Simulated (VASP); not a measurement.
# Al in VASP: single point with PBE

Aim: the single point of Al with PBE.

Program: VASP 6.6.1. These are calculated values, not measurements. Logs are shortened: lines on timing, memory, paths and dates and some standing lists are left out, and cuts for length are marked.

**1. The cell of the first run**

The cell holds a sublattice, 3 atoms: a = 4.240 Å, b = 4.240 Å, c = 4.240 Å, α = 90.00°, β = 90.00°, γ = 90.00°.

**2. Single point, PBE**

INCAR reads:

```
ALGO = Normal
EDIFF = 1E-6
ENCUT = 400
GGA = PE
GGA_COMPAT = False
ISIF = 2
ISMEAR = 0
LASPH = True
LCHARG = True
LELF = True
LREAL = False
LVHAR = True
LWAVE = False
NBANDS = 12
NELM = 120
PREC = Accurate
SIGMA = 0.1
```

KPOINTS reads:

```
k-points
0
Gamma
  8 8 8
```

POSCAR reads:

```
Al
1.0
    4.2400305600      0.0000000000      0.0000000000
    0.0000000000      4.2400305600      0.0000000000
    0.0000000000      0.0000000000      4.2400305600
Al
3
Direct
    0.0000000000      0.5000000000      0.5000000000
    0.5000000000      0.5000000000      0.0000000000
    0.5000000000      0.0000000000      0.5000000000
```

Potentials or basis: VASP PAW PBE potentials, release 64 (Al).

Started as:

```sh
> cat potpaw_PBE.64/Al/POTCAR > POTCAR
> mpirun -np 1 vasp_std > vasp.out
```

OUTCAR:

```text
EDIFF = 1E-6
   ENCUT = 400
   GGA = PE
   ISIF = 2
   ISMEAR = 0
   LASPH = True
   LREAL = False
   NELM = 120
   PREC = Accurate

 ion  position               nearest neighbor table
   1  0.000  0.500  0.500-   2 3.00   3 3.00   2 3.00   3 3.00   2 3.00   3 3.00   2 3.00   3 3.00

   2  0.500  0.500  0.000-   1 3.00   3 3.00   1 3.00   3 3.00   3 3.00   3 3.00   1 3.00   1 3.00

   3  0.500  0.000  0.500-   1 3.00   2 3.00   2 3.00   1 3.00   2 3.00   2 3.00   1 3.00   1 3.00

  LATTYP: Found a simple cubic cell.
 ALAT       =     4.2400305600

  Lattice vectors:

 A1 = (   4.2400305600,   0.0000000000,   0.0000000000)
 A2 = (   0.0000000000,   4.2400305600,   0.0000000000)
 A3 = (   0.0000000000,   0.0000000000,   4.2400305600)

Analysis of symmetry for initial positions (statically):
=====================================================================
 Subroutine PRICEL returns:
 Original cell was already a primitive cell.

 Routine SETGRP: Setting up the symmetry group for a
 simple cubic supercell.

 Subroutine GETGRP returns: Found 48 space group operations
 (whereof 48 operations were pure point group operations)
 out of a pool of 48 trial point group operations.

The static configuration has the point symmetry O_h .

Analysis of symmetry for dynamics (positions and initial velocities):
=====================================================================
 Subroutine PRICEL returns:
 Original cell was already a primitive cell.

 Routine SETGRP: Setting up the symmetry group for a
 simple cubic supercell.

 Subroutine GETGRP returns: Found 48 space group operations
 (whereof 48 operations were pure point group operations)
 out of a pool of 48 trial point group operations.

The dynamic configuration has the point symmetry O_h .

 Subroutine INISYM returns: Found 48 space group operations
 (whereof 48 operations are pure point group operations),
 and found     1 'primitive' translations

----------------------------------------------------------------------------------------

                                     Primitive cell

  volume of cell :      76.2267

  direct lattice vectors                    reciprocal lattice vectors
     4.240030560  0.000000000  0.000000000     0.235847357  0.000000000  0.000000000
     0.000000000  4.240030560  0.000000000     0.000000000  0.235847357  0.000000000
     0.000000000  0.000000000  4.240030560     0.000000000  0.000000000  0.235847357

  length of vectors
     4.240030560  4.240030560  4.240030560     0.235847357  0.235847357  0.235847357

  position of ions in fractional coordinates (direct lattice)
     0.000000000  0.500000000  0.500000000
     0.500000000  0.500000000  0.000000000
     0.500000000  0.000000000  0.500000000

  ion indices of the primitive-cell ions
   primitive index   ion index
                 1           1
                 2           2
                 3           3

----------------------------------------------------------------------------------------

 KPOINTS: k-points

Automatic generation of k-mesh.
 Grid dimensions read from file:
 generate k-points for:    8    8    8

 Generating k-lattice:

  Cartesian coordinates                     Fractional coordinates (reciprocal lattice)
     0.029480920  0.000000000  0.000000000     0.125000000  0.000000000  0.000000000
     0.000000000  0.029480920  0.000000000     0.000000000  0.125000000  0.000000000
     0.000000000  0.000000000  0.029480920     0.000000000  0.000000000  0.125000000

  Length of vectors
     0.029480920  0.029480920  0.029480920

  Shift w.r.t. Gamma in fractional coordinates (k-lattice)
     0.000000000  0.000000000  0.000000000

 Subroutine IBZKPT returns following result:
 ===========================================

 Found     35 irreducible k-points:

 Following reciprocal coordinates:
            Coordinates               Weight
  0.000000  0.000000  0.000000      1.000000
  0.125000  0.000000  0.000000      6.000000
  0.250000  0.000000  0.000000      6.000000
  0.375000  0.000000  0.000000      6.000000
  0.500000  0.000000  0.000000      3.000000
  0.125000  0.125000  0.000000     12.000000
[... 16 lines left out ...]
  0.375000  0.375000  0.125000     24.000000
  0.500000  0.375000  0.125000     24.000000
 [... further k-points ...]
   k-points           NKPTS =     35   k-points in BZ     NKDIM =     35   number of bands    NBANDS=     12
   number of dos      NEDOS =    301   number of ions     NIONS =      3
   total plane-waves  NPLWV =  21952
   dimension x,y,z NGX =    28 NGY =   28 NGZ =   28
   dimension x,y,z NGXF=    56 NGYF=   56 NGZF=   56
   ions per type =               3
   NGX,Y,Z   is equivalent  to a cutoff of  10.98, 10.98, 10.98 a.u.
   NGXF,Y,Z  is equivalent  to a cutoff of  21.96, 21.96, 21.96 a.u.
 SYSTEM =  unknown system
   PREC   = accura    normal or accurate (medium, high low for compatibility)
   ISTART =      0    job   : 0-new  1-cont  2-samecut
   ICHARG =      2    charge: 1-file 2-atom 10-const
   ISPIN  =      1    spin polarized calculation?
   LNONCOLLINEAR =      F non collinear calculations
   LSORBIT =      F    spin-orbit coupling
   LASPH  =      T    aspherical Exc in radial PAW
   ENCUT  =  400.0 eV  29.40 Ry    5.42 a.u.   6.91  6.91  6.91*2*pi/ulx,y,z
   NELM   =    120;   NELMIN=  2; NELMDL= -5     # of ELM steps
   EDIFF  = 0.1E-05   stopping-criterion for ELM
   LREAL  =      F    real-space projection
   EDIFFG = 0.1E-04   stopping-criterion for IOM
   NSW    =      0    number of steps for IOM
   IBRION =     -1    ionic relax: 0-MD 1-quasi-New 2-CG
   NFREE  =      0    steps in history (QN), initial steepest desc. (CG)
   ISIF   =      2    stress and relaxation
   ISYM   =      2    0-nonsym 1-usesym 2-fastsym
   POTIM  = 0.5000    time-step for ionic-motion
   TEBEG  =    0.0;   TEEND  =   0.0 temperature during run
   PSTRESS=    0.0 pullay stress
   NELECT =       9.0000    total number of electrons
   NUPDOWN=      -1.0000    fix difference up-down
   EMIN   =  10.00;   EMAX   =-10.00  energy-range for DOS
   EFERMI =   0.00;   METHOD = LEGACY
   ISMEAR =     0;   SIGMA  =   0.10  broadening in eV -4-tet -1-fermi 0-gaus
   EFERMI_NEDOS =   21; number of points for ismear=-14 and -15
   IALGO  =     38    algorithm
   IMIX   =      4    mixing-type and parameters
     AMIX     =   0.40;   BMIX     =  1.00
     AMIX_MAG =   1.60;   BMIX_MAG =  1.00
  volume/ion in A,a.u.               =      25.41       171.47
  Fermi-wavevector in a.u.,A,eV,Ry     =   0.803132  1.517699  8.776034  0.645020
  Thomas-Fermi vector in A             =   1.910941
   LORBIT       =      0    0 simple, 1 ext, 2 COOP (PROOUT), +10 PAW based schemes
   GGA     = PE    functional components
   LHFCALC =     F    Hartree Fock is set to
   AEXX    =    0.0000 exact exchange contribution
   IVDW    =     0    specifies the selected vdW correction
   LEPSILON=     F    determine dielectric tensor
   LRPA    =     F    only Hartree local field effects (RPA)
 non-spin polarized calculation
 Gauss-broadening in eV      SIGMA  =   0.10
  energy-cutoff  :      400.00
  volume of cell :       76.23
 maximum number of plane-waves:      1406
 NGX is ok and might be reduce to    28
   NGX = 13   NGY = 13   NGZ = 13

 number of electron       9.0000001 magnetization

 Free energy of the ion-electron system (eV)
  ---------------------------------------------------
  ext. energy  EPLUGINS =         0.00000000
  ---------------------------------------------------
  free energy    TOTEN  =       -10.04184526 eV

  energy without entropy =      -10.03057466  energy(sigma->0) =      -10.03620996

 E-fermi :   3.7598     XC(G=0):  -8.5498

 val. band max:        3.7497345207   @ k =   0.3750   0.0000   0.0000
 cond. band min:       3.8054621595   @ k =   0.5000   0.3750   0.1250
 fundamental gap:      0.0557276388
 Fermi energy:         3.7598341938

 k-point     1 :       0.0000    0.0000    0.0000
  band No.  band energies     occupation
      1      -4.7433      2.00000
      2       2.8803      2.00000
      3       2.8803      2.00000
      4       2.8803      2.00000
      5       3.3619      2.00000
      6       3.3619      2.00000
      7       5.9295      0.00000
      8       9.7028      0.00000
      9       9.7028      0.00000
     10       9.7028      0.00000
     11      10.7933      0.00000
     12      10.7933      0.00000

 k-point     2 :       0.1250    0.0000    0.0000
  band No.  band energies     occupation
      1      -4.6238      2.00000
      2       1.4619      2.00000
      3       2.9868      2.00000
      4       2.9868      2.00000
      5       3.4798      1.99993
      6       4.5126      0.00000
      7       6.5386      0.00000
      8       8.7625      0.00000
      9       8.7625      0.00000
     10       9.0058      0.00000
     11      10.8937      0.00000
     12      10.9485      0.00000

 k-point     3 :       0.2500    0.0000    0.0000
  band No.  band energies     occupation
      1      -4.2732      2.00000
      2      -0.0434      2.00000
      3       3.2958      2.00000
      4       3.2958      2.00000
      5       3.8263      0.34737
      6       5.2413      0.00000
      7       7.4180      0.00000
      8       7.4180      0.00000
      9       7.7716      0.00000
     10       8.3277      0.00000
     11       9.9238      0.00000
     12      11.1778      0.00000
[... 286 lines left out ...]
 k-point    23 :       0.3750    0.3750    0.1250
  band No.  band energies     occupation
      1      -2.5825      2.00000
      2      -0.4786      2.00000
      3      -0.0758      2.00000
      4       2.4926      2.00000
      5       3.4435      1.99999
      6       5.5557      0.00000
      7       6.0510      0.00000
      8       7.4639      0.00000
      9       9.4826      0.00000
     10       9.5665      0.00000
     11       9.9784      0.00000
     12      10.7695      0.00000

 k-point    24 :       0.5000    0.3750    0.1250
  band No.  band energies     occupation
      1      -2.1334      2.00000
      2      -0.9900      2.00000
      3       0.0385      2.00000
      4       1.9746      2.00000
      5       3.8055      0.51875
      6       5.1733      0.00000
      7       5.9966      0.00000
      8       7.8438      0.00000
      9       9.0677      0.00000
     10       9.2331      0.00000
     11       9.9411      0.00000
     12      11.4723      0.00000

 [... further k-points ...]
[... 5 lines left out ...]
  --------------------------------------------------------------------------------------
  -------------------------------------------------------------------------------------
  Total       -4.3225974     -4.3225974     -4.3225974      0.0000000      0.0000000     -0.0000000
  in kB      -90.8549107    -90.8549107    -90.8549107      0.0000000      0.0000000     -0.0000000
  external PRESSURE =     -90.8549107 kB  Pullay stress =       0.0000000 kB

 VOLUME and BASIS-vectors are now :
 -----------------------------------------------------------------------------
  energy-cutoff  :      400.00
  volume of cell :       76.23
      direct lattice vectors                 reciprocal lattice vectors
     4.240030560  0.000000000  0.000000000     0.235847357  0.000000000  0.000000000
     0.000000000  4.240030560  0.000000000     0.000000000  0.235847357  0.000000000
     0.000000000  0.000000000  4.240030560     0.000000000  0.000000000  0.235847357

 POSITION                                       TOTAL-FORCE (eV/Angst)
 -----------------------------------------------------------------------------------
      0.00000      2.12002      2.12002         0.000000      0.000000      0.000000
      2.12002      2.12002      0.00000         0.000000      0.000000      0.000000
      2.12002      0.00000      2.12002         0.000000      0.000000      0.000000
 -----------------------------------------------------------------------------------
    total drift:                               -0.000000      0.000000      0.000000

  FREE ENERGIE OF THE ION-ELECTRON SYSTEM (eV)
  ---------------------------------------------------
  free  energy   TOTEN  =       -10.0418452559 eV

  energy  without entropy=      -10.0305746609  energy(sigma->0) =      -10.03620996
```

Run time: 28 s. Hardware: 1 thread of Intel Xeon 8259CL, shared host; peak memory 0.15 GiB.

What came out:

```yaml
Free_energy: -10.0418 eV
Pressure: -9.1 GPa
```
